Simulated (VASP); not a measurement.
# Si (a cell with a defect) in VASP: further runs, part 2 of 2

VASP 6.6.1. The steps go on from the part before.

### Step 4. Single point, PBE

File INCAR:

```
ALGO     = Normal         # electronic algorithm
EDIFF    = 1E-6           # SCF threshold, eV
ENCUT    = 400            # plane-wave cutoff, eV
GGA      = PE             # functional
GGA_COMPAT= F            
ISIF     = 2              # what is computed and relaxed
ISMEAR   = 0              # smearing method
LASPH    = T              # aspherical terms in the spheres
LCHARG   = F              # write CHGCAR
LREAL    = F              # projectors in reciprocal space
LWAVE    = F              # write WAVECAR
NBANDS   = 48             # bands
NELM     = 120            # most SCF steps
PREC     = Accurate       # precision mode
SIGMA    = 0.05           # smearing width, eV
```

File KPOINTS:

```
k-points
0
Gamma
  2 2 2
```

File POSCAR:

```
Si
1.0
    0.0000000000      5.4300000000      5.4300000000
    5.4300000000      0.0000000000      5.4300000000
    5.4300000000      5.4300000000      0.0000000000
Si
17
Direct
   -0.0150250460      0.0437902394     -0.0143141805
    0.1270057090      0.1308154696      0.1280791897
    0.0096061694     -0.0086652855      0.4996162983
    0.1270506446      0.1307712707      0.6142596685
    0.0061072744      0.5087750460      0.0072879374
    0.1091104052      0.6705593923      0.1102698895
    0.0061525783      0.5087087477      0.4780312155
    0.1426515654      0.6196826888      0.6189141805
    0.4986476980     -0.0085915285      0.0105267035
    0.6134024862      0.1310028545      0.1278988029
    0.4986656538     -0.0086037753      0.4996054328
    0.6362475138      0.0898077348      0.6370627993
    0.4769288214      0.5090956722      0.0071011971
    0.6178302947      0.6196463168      0.1440122468
    0.5112089319      0.4639404236      0.5125459484
    0.6178701657      0.6196488029      0.6187147330
    0.8501290976      0.4478731123      0.8510845304
```

Run with:

```
$ cat potpaw_PBE.64/Si/POTCAR > POTCAR
$ mpirun -np 1 vasp_std > vasp.out
```

It took 2.1 min on 1 thread of Intel Xeon 8481C, shared host; peak memory 0.34 GiB.

It converged, with:

```
Free energy            : -87.7861 eV
Pressure               : 4.9 GPa
Largest force          : 0.548 eV/Å
Band gap on the k mesh : zero (bands 34 and 35 overlap by 0.11 eV)
```

Forces in eV/Å, atoms in the order of the input:
```
Si  -0.014  0.015 -0.026
Si  -0.003 -0.009  0.005
Si   0.025 -0.026  0.008
Si   0.009  0.003  0.005
Si   0.012 -0.039  0.010
Si  -0.012  0.011 -0.007
Si   0.038 -0.013  0.011
Si   0.032 -0.031 -0.013
Si   0.011 -0.019  0.028
Si   0.003 -0.004  0.007
Si   0.019 -0.011  0.029
Si   0.088 -0.087  0.075
Si   0.004 -0.004  0.039
Si  -0.017 -0.042  0.036
Si   0.075 -0.076  0.080
Si   0.042  0.016  0.034
Si  -0.313  0.314 -0.322
```

Stress tensor (GPa, compression positive):
```
 4.85  0.50 -0.49
 0.50  4.85  0.49
-0.49  0.49  4.86
```

Levels at points of the mesh, in eV from the Fermi level:
```csv
k point,band 32,band 33,band 34,band 35,band 36,band 37
"(0.00, 0.00, 0.00)",-0.74,-0.74,-0.44,-0.09,-0.09,0.14
"(0.50, 0.00, 0.00)",-1.41,-1.15,-0.18,0.22,0.81,0.85
"(0.00, 0.50, 0.00)",-1.35,-1.35,-0.29,0.41,0.42,1.13
"(0.00, 0.00, 0.50)",-1.41,-1.15,-0.18,0.22,0.80,0.85
"(0.50, 0.50, 0.50)",-1.41,-1.15,-0.18,0.22,0.80,0.85
"(0.50, 0.50, 0.00)",-1.80,-0.87,0.02,0.52,1.19,1.29
"(0.00, 0.50, 0.50)",-1.80,-0.87,0.01,0.52,1.19,1.29
"(0.50, 0.00, 0.50)",-1.80,-0.87,0.01,0.52,1.19,1.29
```

Caveat: the k points lie up to 0.50 Å⁻¹ apart.

### Step 5. Single point, PBE

File INCAR:

```
SYSTEM = Si
PREC = Accurate ; ENCUT = 400
EDIFF = 1E-6 ; ISMEAR = 0
SIGMA = 0.05 ; LREAL = .FALSE.
LASPH = .TRUE. ; NELM = 120
ALGO = Normal ; ISIF = 2
LWAVE = .FALSE. ; LCHARG = .FALSE.
GGA = PE ; NBANDS = 48
GGA_COMPAT = .FALSE.
```

File KPOINTS:

```
Automatic mesh
0
G
  2 2 2
  0 0 0
```

File POSCAR:

```
Si
1.0
    0.0000000000      5.4300000000      5.4300000000
    5.4300000000      0.0000000000      5.4300000000
    5.4300000000      5.4300000000      0.0000000000
Si
17
Direct
   -0.0132627072      0.0394023020     -0.0130636280
    0.1256427256      0.1349116022      0.1258537753
    0.0117220994     -0.0062254144      0.4972550645
    0.1256534070      0.1349022099      0.6136031308
    0.0067778085      0.5067039595      0.0069811234
    0.1115224678      0.6650500921      0.1117204420
    0.0067790055      0.5067001842      0.4795478821
    0.1484766114      0.6162528545      0.6176233886
    0.4970449355     -0.0062088398      0.0119316759
    0.6134055249      0.1349121547      0.1258526703
    0.4970604052     -0.0062235727      0.4972539595
    0.6410356354      0.0764932781      0.6412474217
    0.4793545120      0.5067051565      0.0069745856
    0.6174208103      0.6162679558      0.1487012891
    0.5162111418      0.4509560773      0.5164347145
    0.6174590239      0.6162557090      0.6176227440
    0.7769925414      0.6686011971      0.7772395028
```

Potentials or basis: VASP PAW PBE potentials, release 64 (Si).

Run with:

```
$ cat potpaw_PBE.64/Si/POTCAR > POTCAR
$ mpirun -np 1 vasp_std > vasp.out
```

OUTCAR:

```text
SYSTEM = Si
   PREC = Accurate
   ENCUT = 400
   EDIFF = 1E-6
   ISMEAR = 0
   LREAL = .FALSE.
   LASPH = .TRUE.
   NELM = 120
   ISIF = 2
   GGA = PE

 ion  position               nearest neighbor table
   1  0.987  0.039  0.987-   6 2.35  10 2.35   2 2.35   4 2.35
   2  0.126  0.135  0.126-   3 2.33   9 2.33   5 2.33   1 2.35
   3  0.012  0.994  0.497-   2 2.33   4 2.33  12 2.34   8 2.37  17 3.06
   4  0.126  0.135  0.614-  11 2.33   3 2.33   7 2.33   1 2.35
   5  0.007  0.507  0.007-   6 2.32   2 2.33  14 2.45   8 2.45  17 2.55
   6  0.112  0.665  0.112-   7 2.32   5 2.32  13 2.32   1 2.35
   7  0.007  0.507  0.480-   6 2.32   4 2.33  16 2.44   8 2.44  17 2.55
[... 615 lines left out ...]
  in kB       47.6077251     47.6233698     47.6221852      5.5997290      5.5970796     -5.6026868
  external PRESSURE =      47.6177600 kB  Pullay stress =       0.0000000 kB

 VOLUME and BASIS-vectors are now :
 -----------------------------------------------------------------------------
  energy-cutoff  :      400.00
  volume of cell :      320.21
      direct lattice vectors                 reciprocal lattice vectors
     0.000000000  5.430000000  5.430000000    -0.092081031  0.092081031  0.092081031
     5.430000000  0.000000000  5.430000000     0.092081031 -0.092081031  0.092081031
     5.430000000  5.430000000  0.000000000     0.092081031  0.092081031 -0.092081031

 POSITION                                       TOTAL-FORCE (eV/Angst)
 -----------------------------------------------------------------------------------
      5.57302     10.71705      5.57194        -0.088785      0.088743     -0.088720
      1.41596      1.36563      1.41481        -0.024871      0.007190     -0.024894
      8.09629      2.76375      5.45985        -0.002732      0.002757     -0.010946
      4.06438      4.01416      1.41482        -0.007263      0.024852     -0.024854
      2.78931      0.07471      2.78821        -0.033931     -0.011153     -0.033852
      4.21786      1.21221      4.21679        -0.074847      0.074809     -0.074745
[... 9 lines left out ...]
      6.69996      6.70649      6.69907        -0.014895      0.044236     -0.015259
      7.85092      8.43948      7.84957         0.340003     -0.340887      0.340510
 -----------------------------------------------------------------------------------
    total drift:                               -0.000036      0.000033     -0.000029

  FREE ENERGIE OF THE ION-ELECTRON SYSTEM (eV)
  ---------------------------------------------------
  free  energy   TOTEN  =       -87.7432234673 eV

  energy  without entropy=      -87.7325779949  energy(sigma->0) =      -87.73790073
```

stdout:

```text
POSCAR found type information on POSCAR Si
 POSCAR found :  1 types and      17 ions
 scaLAPACK will be used
 -----------------------------------------------------------------------------
|                                                                             |
|                                                                             |
|     You have a (more or less) 'large supercell' and for larger cells it     |
|     might be more efficient to use real-space projection operators.         |
|     Therefore, try LREAL= Auto in the INCAR file.                           |
|     Mind: For very accurate calculation, you might also keep the            |
|     reciprocal projection scheme (i.e. LREAL=.FALSE.).                      |
|                                                                             |
 -----------------------------------------------------------------------------

 LDA part: xc-table for (Slater+PW92), standard interpolation
 POSCAR, INCAR and KPOINTS ok, starting setup
 FFT: planning ... GRIDC
 FFT: planning ... GRID_SOFT
 FFT: planning ... GRID
 WAVECAR not read
 entering main loop
```

Run time: 97 s. Hardware: 1 thread of Intel Xeon 8481C, shared host; peak memory 0.34 GiB.

What came out:

```yaml
Free_energy: -87.7432 eV
Pressure: 4.8 GPa
Largest_force: 0.590 eV/Å
Band_gap_on_the_k_mesh: zero (bands 34 and 35 overlap by 0.09 eV)
```

Forces on the atoms (eV/Å):
```
Si  -0.089  0.089 -0.089
Si  -0.025  0.007 -0.025
Si  -0.003  0.003 -0.011
Si  -0.007  0.025 -0.025
Si  -0.034 -0.011 -0.034
Si  -0.075  0.075 -0.075
Si   0.011  0.034 -0.034
Si  -0.015  0.015 -0.044
Si  -0.011  0.003 -0.003
Si  -0.025  0.025 -0.007
Si  -0.003  0.011 -0.003
Si   0.020 -0.020  0.020
Si  -0.034  0.034  0.011
Si  -0.044  0.015 -0.015
Si   0.008 -0.008  0.008
Si  -0.015  0.044 -0.015
Si   0.340 -0.341  0.341
```

Stress tensor (GPa, compression positive):
```
 4.76  0.56 -0.56
 0.56  4.76  0.56
-0.56  0.56  4.76
```

Caveat: the k points lie up to 0.50 Å⁻¹ apart.

### Step 6. Summary

```csv
cell,gap on the mesh (eV),pressure (GPa),largest force (eV/Å)
"as given, atomic positions A",none,4.9,0.50
"as given, atomic positions B",none,4.9,0.60
"as given, atomic positions C",none,4.9,0.55
"as given, atomic positions D",none,4.8,0.59
```

Alike in all rows: task single point; level PBE; potentials or basis VASP PAW PBE potentials, release 64 (Si); no spin polarisation; k mesh 2 × 2 × 2; cutoff (eV) 400; smearing gaussian 0.05 eV.

Caveats: all runs use coarse meshes.

Total energies depend on the potentials used, so only differences within one code and one set of settings carry meaning.
